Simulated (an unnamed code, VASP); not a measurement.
**One calculation of C, two programs**

INCAR

```
SYSTEM = C
PREC = Accurate
ENCUT = 520
EDIFF = 1E-7
ISMEAR = 0
SIGMA = 0.1
LREAL = .FALSE.
LASPH = .TRUE.
NELM = 60
ALGO = Normal
ISIF = 2
LWAVE = .FALSE.
LCHARG = .FALSE.
LDIPOL = .TRUE.
IDIPOL = 3
DIPOL = 0.5 0.5 0.345
GGA = PE
IVDW = 12
NBANDS = 16
```

KPOINTS

```
regular mesh
0
G
  15 15 1
  0 0 0
```

The input POSCAR:

```
C
1.0
    2.4657189589      0.0000000000      0.0000000000
   -1.2328594795      2.1353752570      0.0000000000
    0.0000000000      0.0000000000     17.5000000000
C
4
Direct
    0.3333333333      0.6666666667      0.2571428571
    0.6666666667      0.3333333333      0.2571428571
    0.3333333333      0.8333333333      0.4320000000
    0.6666666667      0.5000000000      0.4320000000
```

Input for the unnamed code:

```yaml
crystal:
  lattice:
    - [2.4657189589, 0.0, 0.0]
    - [-1.2328594795, 2.135375257, 0.0]
    - [0.0, 0.0, 17.5]
  atoms:
    - { symbol: C, position: [0.3333333333, 0.6666666667, 0.2571428571] }
    - { symbol: C, position: [0.6666666667, 0.3333333333, 0.2571428571] }
    - { symbol: C, position: [0.3333333333, 0.8333333333, 0.432] }
    - { symbol: C, position: [0.6666666667, 0.5, 0.432] }
basis:
  ecutwfc: 420
kpoints:
  mp_grid: { grid: [15, 15, 1] }
hamiltonian:
  xc: pbe
  dispersion: d3bj
scf:
  occupations: { method: gaussian, width: 0.1 }
output:
  forces: true
  eigenvalues: true
efield:
  axis: 3
  dipole_correction: true
  ramp_width: 0.04
```

Alike in both runs: task single point; functional PBE; dispersion D3(BJ); k mesh 15 × 15 × 1; occupations gaussian, width 0.1 eV; no spin polarisation.

|  | VASP | unnamed code |
| --- | --- | --- |
| version | VASP 6.6.1 | unnamed code |
| potentials or method | VASP PAW PBE potentials, release 64 (C) | scalar-relativistic, plane waves, PAW |
| plane-wave cutoff (eV) | 520 | 420 |
| valence electrons in the cell | 16 | 16 |

|  | VASP | unnamed code | unnamed code less VASP |
| --- | --- | --- | --- |
| gap on the k mesh at the Fermi level (eV) | 0.99 | 0.99 | 0.000 |
| least direct gap on the mesh (eV) | 0.99 | 0.99 | 0.000 |
| rms of the force components (eV/Å) | 0.109 | 0.109 | -0.0001 |

Atom by atom the forces differ by 0.000 eV/Å (rms over components).

Run times:

|  | unnamed code | VASP |
| --- | --- | --- |
| wall time | 5.4 s | not given |
| run on | 4 threads | 1 core |
| processor | Arm Neoverse N1 | Intel Xeon 6975P-C (Granite Rapids) |
| launch command | `dft run input.yaml --threads 4 --pin off --max-ram 12288MiB --backend cpu --events-out ev --progress --plain --runs-dir out` | `mpirun -np 1 vasp_std > vasp.out` |

Each run was timed once on a host shared with other jobs, which can slow it. A time includes anything else that the run computed. The unnamed code was a development build. These times show the scale of the cost.
